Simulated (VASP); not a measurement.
# La2Ta (R-3m) in VASP: relaxation of cell and atoms with PBE

Aim: the relaxation of cell and atoms of La2Ta with PBE.

Program: VASP 6.6.1. These are calculated values, not measurements. Logs are shortened: lines on timing, memory, paths and dates and some standing lists are left out, and cuts for length are marked.

## Step 1: The cell of the first run

Symmetry: R-3m, No. 166, trigonal system. Conventional cell: a = 4.565 Å, b = 4.565 Å, c = 15.150 Å, α = 90.00°, β = 90.00°, γ = 120.00°. Within 3.7 Å of La (site symmetry 3m) lie 3 Ta at 2.84 Å and 3 La at 3.37 Å. Within 3.7 Å of Ta (site symmetry -3m) lie 6 La at 2.84 Å.

The cell was generated, and may not be a known phase.

## Step 2: Relaxation of cell and atoms, PBE

Input file INCAR:

```
SYSTEM = La2Ta
ALGO = Normal
EDIFF = 1E-7
EDIFFG = -0.08
ENCUT = 600
GGA = PE
IBRION = 2
ISIF = 3
ISMEAR = 0
LASPH = .True.
LCHARG = .False.
LREAL = .False.
LWAVE = .False.
NELM = 100
NSW = 36
PREC = Accurate
SIGMA = 0.2
```

Input file KPOINTS:

```
k-points
0
Gamma
  5 5 5
  0 0 0
```

Input file POSCAR:

```
La2Ta
1.0
    2.2825222100      1.3178148100      5.0500181800
   -2.2825222100      1.3178148100      5.0500181800
    0.0000000000     -2.6356296200      5.0500181800
La Ta
2 1
Direct
    0.2642502100      0.2642502100      0.2642502100
    0.7357497900      0.7357497900      0.7357497900
    0.0000000000      0.0000000000      0.0000000000
```

Potentials or basis: VASP PAW PBE potentials, release 64 (La, Ta_pv).

Launch:

```
$ cat potpaw_PBE.64/La/POTCAR potpaw_PBE.64/Ta_pv/POTCAR > POTCAR
$ mpirun -np 1 vasp_std > vasp.out
```

OUTCAR:

```text
SYSTEM = La2Ta
   EDIFF = 1E-7
   EDIFFG = -0.08
   ENCUT = 600
   GGA = PE
   IBRION = 2
   ISIF = 3
   ISMEAR = 0
   LASPH = .True.
   LREAL = .False.
   NELM = 100
   NSW = 36
   PREC = Accurate

 ion  position               nearest neighbor table
   1  0.264  0.264  0.264-   3 2.84   3 2.84   3 2.84   2 3.37   2 3.37   2 3.37
   2  0.736  0.736  0.736-   3 2.84   3 2.84   3 2.84   1 3.37   1 3.37   1 3.37
   3  0.000  0.000  0.000-   2 2.84   1 2.84   2 2.84   2 2.84   1 2.84   1 2.84

  LATTYP: Found a trigonal (rhomboedric) cell.
 ALAT       =     5.6964223097
 COS(alpha) =     0.6788886462

  Lattice vectors:

 A1 = (   2.2825222100,   1.3178148100,   5.0500181800)
 A2 = (  -2.2825222100,   1.3178148100,   5.0500181800)
 A3 = (   0.0000000000,  -2.6356296200,   5.0500181800)

Analysis of symmetry for initial positions (statically):
=====================================================================
 Subroutine PRICEL returns:
 Original cell was already a primitive cell.

 Routine SETGRP: Setting up the symmetry group for a
 trigonal (rhombohedral) supercell.

 Subroutine GETGRP returns: Found 12 space group operations
 (whereof 12 operations were pure point group operations)
 out of a pool of 12 trial point group operations.

The static configuration has the point symmetry D_3d.

Analysis of symmetry for dynamics (positions and initial velocities):
=====================================================================
 Subroutine PRICEL returns:
 Original cell was already a primitive cell.

 Routine SETGRP: Setting up the symmetry group for a
 trigonal (rhombohedral) supercell.

 Subroutine GETGRP returns: Found 12 space group operations
 (whereof 12 operations were pure point group operations)
 out of a pool of 12 trial point group operations.

The dynamic configuration has the point symmetry D_3d.

 Subroutine INISYM returns: Found 12 space group operations
 (whereof 12 operations are pure point group operations),
 and found     1 'primitive' translations

----------------------------------------------------------------------------------------

                                     Primitive cell

  volume of cell :      91.1410

  direct lattice vectors                    reciprocal lattice vectors
     2.282522210  1.317814810  5.050018180     0.219055919  0.126471994  0.066006363
    -2.282522210  1.317814810  5.050018180    -0.219055919  0.126471994  0.066006363
     0.000000000 -2.635629620  5.050018180     0.000000000 -0.252943988  0.066006363

  length of vectors
     5.696422310  5.696422310  5.696422308     0.261414423  0.261414423  0.261414424

  position of ions in fractional coordinates (direct lattice)
     0.264250210  0.264250210  0.264250210
     0.735749790  0.735749790  0.735749790
     0.000000000  0.000000000  0.000000000

  ion indices of the primitive-cell ions
   primitive index   ion index
                 1           1
                 2           2
                 3           3

----------------------------------------------------------------------------------------

 KPOINTS: k-points

Automatic generation of k-mesh.
 Grid dimensions read from file:
 generate k-points for:    5    5    5

 Generating k-lattice:

  Cartesian coordinates                     Fractional coordinates (reciprocal lattice)
     0.043811184  0.025294399  0.013201273     0.200000000 -0.000000000  0.000000000
    -0.043811184  0.025294399  0.013201273    -0.000000000  0.200000000  0.000000000
     0.000000000 -0.050588798  0.013201273     0.000000000  0.000000000  0.200000000

  Length of vectors
     0.052282885  0.052282885  0.052282885

  Shift w.r.t. Gamma in fractional coordinates (k-lattice)
     0.000000000  0.000000000  0.000000000

 Subroutine IBZKPT returns following result:
 ===========================================

 Found     19 irreducible k-points:

 Following reciprocal coordinates:
            Coordinates               Weight
  0.000000  0.000000  0.000000      1.000000
  0.200000 -0.000000 -0.000000      6.000000
  0.400000 -0.000000 -0.000000      6.000000
  0.200000  0.200000 -0.000000      6.000000
  0.400000  0.200000  0.000000     12.000000
 -0.400000  0.200000  0.000000     12.000000
[... 11 lines left out ...]
  0.400000  0.400000  0.400000      2.000000
 -0.400000  0.400000  0.400000      6.000000
   k-points           NKPTS =     19   k-points in BZ     NKDIM =     19   number of bands    NBANDS=     20
   number of dos      NEDOS =    301   number of ions     NIONS =      3
   total plane-waves  NPLWV = 110592
   dimension x,y,z NGX =    48 NGY =   48 NGZ =   48
   dimension x,y,z NGXF=    96 NGYF=   96 NGZF=   96
   ions per type =               2   1
   NGX,Y,Z   is equivalent  to a cutoff of  14.01, 14.01, 14.01 a.u.
   NGXF,Y,Z  is equivalent  to a cutoff of  28.02, 28.02, 28.02 a.u.
 SYSTEM =  La2Ta
   PREC   = accura    normal or accurate (medium, high low for compatibility)
   ISTART =      0    job   : 0-new  1-cont  2-samecut
   ICHARG =      2    charge: 1-file 2-atom 10-const
   ISPIN  =      1    spin polarized calculation?
   LNONCOLLINEAR =      F non collinear calculations
   LSORBIT =      F    spin-orbit coupling
   LASPH  =      T    aspherical Exc in radial PAW
   ENCUT  =  600.0 eV  44.10 Ry    6.64 a.u.  11.38 11.38 11.38*2*pi/ulx,y,z
   NELM   =    100;   NELMIN=  2; NELMDL= -5     # of ELM steps
   EDIFF  = 0.1E-06   stopping-criterion for ELM
   LREAL  =      F    real-space projection
   EDIFFG = -.8E-01   stopping-criterion for IOM
   NSW    =     36    number of steps for IOM
   IBRION =      2    ionic relax: 0-MD 1-quasi-New 2-CG
   NFREE  =      1    steps in history (QN), initial steepest desc. (CG)
   ISIF   =      3    stress and relaxation
   ISYM   =      2    0-nonsym 1-usesym 2-fastsym
   POTIM  = 0.5000    time-step for ionic-motion
   TEBEG  =    0.0;   TEEND  =   0.0 temperature during run
   PSTRESS=    0.0 pullay stress
   NELECT =      33.0000    total number of electrons
   NUPDOWN=      -1.0000    fix difference up-down
   EMIN   =  10.00;   EMAX   =-10.00  energy-range for DOS
   EFERMI =   0.00;   METHOD = LEGACY
   ISMEAR =     0;   SIGMA  =   0.20  broadening in eV -4-tet -1-fermi 0-gaus
   EFERMI_NEDOS =   21; number of points for ismear=-14 and -15
   IALGO  =     38    algorithm
   IMIX   =      4    mixing-type and parameters
     AMIX     =   0.40;   BMIX     =  1.00
     AMIX_MAG =   1.60;   BMIX_MAG =  1.00
  volume/ion in A,a.u.               =      30.38       205.02
  Fermi-wavevector in a.u.,A,eV,Ry     =   1.166832  2.204993 18.524286  1.361497
  Thomas-Fermi vector in A             =   2.303340
   LORBIT       =      0    0 simple, 1 ext, 2 COOP (PROOUT), +10 PAW based schemes
   GGA     = PE    functional components
   LHFCALC =     F    Hartree Fock is set to
   AEXX    =    0.0000 exact exchange contribution
   IVDW    =     0    specifies the selected vdW correction
   LEPSILON=     F    determine dielectric tensor
   LRPA    =     F    only Hartree local field effects (RPA)
 conjugate gradient relaxation of ions
 non-spin polarized calculation
 Gauss-broadening in eV      SIGMA  =   0.20
  energy-cutoff  :      600.00
  volume of cell :       91.14
 maximum number of plane-waves:      3050
 NGX is ok and might be reduce to    48

--------------------------------------- Ionic step        1  -------------------------------------------

 number of electron      33.0000001 magnetization

 Free energy of the ion-electron system (eV)
  ---------------------------------------------------
  ext. energy  EPLUGINS =         0.00000000
  ---------------------------------------------------
  free energy    TOTEN  =       -18.21428930 eV

  energy without entropy =      -18.11737662  energy(sigma->0) =      -18.16583296

------------------------ aborting loop because EDIFF is reached ----------------------------------------

  FORCE on cell =-STRESS in cart. coord.  units (eV):
  Direction    XX          YY          ZZ          XY          YZ          ZX
  --------------------------------------------------------------------------------------
  -------------------------------------------------------------------------------------
  Total        7.7210725      7.7210725      0.7487437      0.0000000      0.0000000      0.0000000
  in kB      135.7296174    135.7296169     13.1622517      0.0000000      0.0000000      0.0000000
  external PRESSURE =      94.8738287 kB  Pullay stress =       0.0000000 kB
[... 207 lines left out ...]
  energy  without entropy=      -19.0730768774  energy(sigma->0) =      -19.12509907

--------------------------------------- Ionic step        7  -------------------------------------------

 number of electron      33.0000000 magnetization

 E-fermi :   6.8079     XC(G=0): -10.0320

 val. band max:        6.7940483744   @ k =  -0.4000   0.4000   0.2000
 cond. band min:       6.8101544563   @ k =  -0.4000   0.2000   0.0000
 fundamental gap:      0.0161060819
 Fermi energy:         6.8078559552

 k-point     1 :       0.0000    0.0000    0.0000
  band No.  band energies     occupation
      1     -26.9000      2.00000
      2     -26.9000      2.00000
      3     -26.8981      2.00000
      4     -25.2222      2.00000
      5     -24.8909      2.00000
      6      -9.3831      2.00000
[... 12 lines left out ...]
     19       7.8763      0.00000
[... 484 lines left out ...]
  energy  without entropy=      -19.0904114799  energy(sigma->0) =      -19.15095311

--------------------------------------- Ionic step        9  -------------------------------------------

 number of electron      32.9999999 magnetization

 Free energy of the ion-electron system (eV)
  ---------------------------------------------------
  ext. energy  EPLUGINS =         0.00000000
  ---------------------------------------------------
  free energy    TOTEN  =       -19.21678552 eV

  energy without entropy =      -19.09873075  energy(sigma->0) =      -19.15775813

 E-fermi :   6.5307     XC(G=0):  -9.8999

 val. band max:        6.4837468794   @ k =  -0.4000   0.4000   0.2000
 cond. band min:       6.5428529840   @ k =  -0.4000  -0.4000   0.2000
 fundamental gap:      0.0591061046
 Fermi energy:         6.5307034781

 k-point     1 :       0.0000    0.0000    0.0000
  band No.  band energies     occupation
      1     -27.2325      2.00000
      2     -27.2325      2.00000
      3     -27.2321      2.00000
      4     -25.5480      2.00000
      5     -25.2584      2.00000
      6      -9.6687      2.00000
[... 12 lines left out ...]
     19       7.5463      0.00000
[... 443 lines left out ...]
  FREE ENERGIE OF THE ION-ELECTRON SYSTEM (eV)
  ---------------------------------------------------
  free  energy   TOTEN  =       -19.2167855186 eV

  energy  without entropy=      -19.0987307498  energy(sigma->0) =      -19.15775813

 reached required accuracy - stopping structural energy minimisation
```

Run time: 8.6 min. Hardware: 1 thread of Intel Xeon Platinum 8488C (Sapphire Rapids), shared host; peak memory 0.4 GiB.

What came out:

```
Free energy                           : -19.2168 eV
Relaxed volume                        : 31.96 Å³/atom
Relaxed cell                          : a = 5.120 Å, b = 5.120 Å, c = 5.120 Å, α = 60.45°, β = 60.45°, γ = 60.45°
Space group after relaxing (to 0.1 Å) : Fm-3m (No. 225)
Energy gained by relaxing             : 334.2 meV/atom
Ionic steps                           : 9
Pressure after relaxing               : 0.2 GPa
Largest force after relaxing          : 0.030 eV/Å
Band gap on the k mesh                : zero (an odd number of electrons rules out a gap without spin polarisation)
```

Forces in eV/Å, atoms in the order of the input:
```
La   0.000  0.000 -0.030
La   0.000  0.000  0.030
Ta   0.000  0.000  0.000
```

Stress tensor (GPa, compression positive):
```
0.11 0.00 0.00
0.00 0.11 0.00
0.00 0.00 0.36
```

The path:
| step | energy change (eV) | largest force (eV/Å) | pressure (GPa) | volume (Å³) |
| --- | --- | --- | --- | --- |
| 1 | 0.0000 | 1.5223 | 9.49 | 91.14 |
| 2 | -0.4977 | 0.1655 | -4.60 | 116.57 |
| 3 | -0.6297 | 0.4781 | -1.45 | 107.18 |
| 4 | -0.7416 | 0.4513 | -1.13 | 104.10 |
| 5 | -0.9645 | 0.2384 | 1.13 | 94.49 |
| 6 | -0.9628 | 0.1235 | 2.45 | 91.39 |
| 7 | -0.9702 | 0.1845 | 1.76 | 92.89 |
| 8 | -0.9972 | 0.0259 | -0.34 | 97.19 |
| 9 | -1.0025 | 0.0303 | 0.19 | 95.88 |

Final structure:
```
La Ta
1.0
     2.57757    1.48816    4.16610
    -2.57757    1.48816    4.16610
     0.00000   -2.97632    4.16610
La Ta
2 1
Cartesian
  0.0000 0.0000 3.1374
  0.0000 0.0000 9.3609
  0.0000 0.0000 0.0000
```

Caveat: spin-orbit coupling is left out, which moves the levels of the heavy elements.

The gap in the log of VASP goes by the Fermi energy; the results here count the filled bands.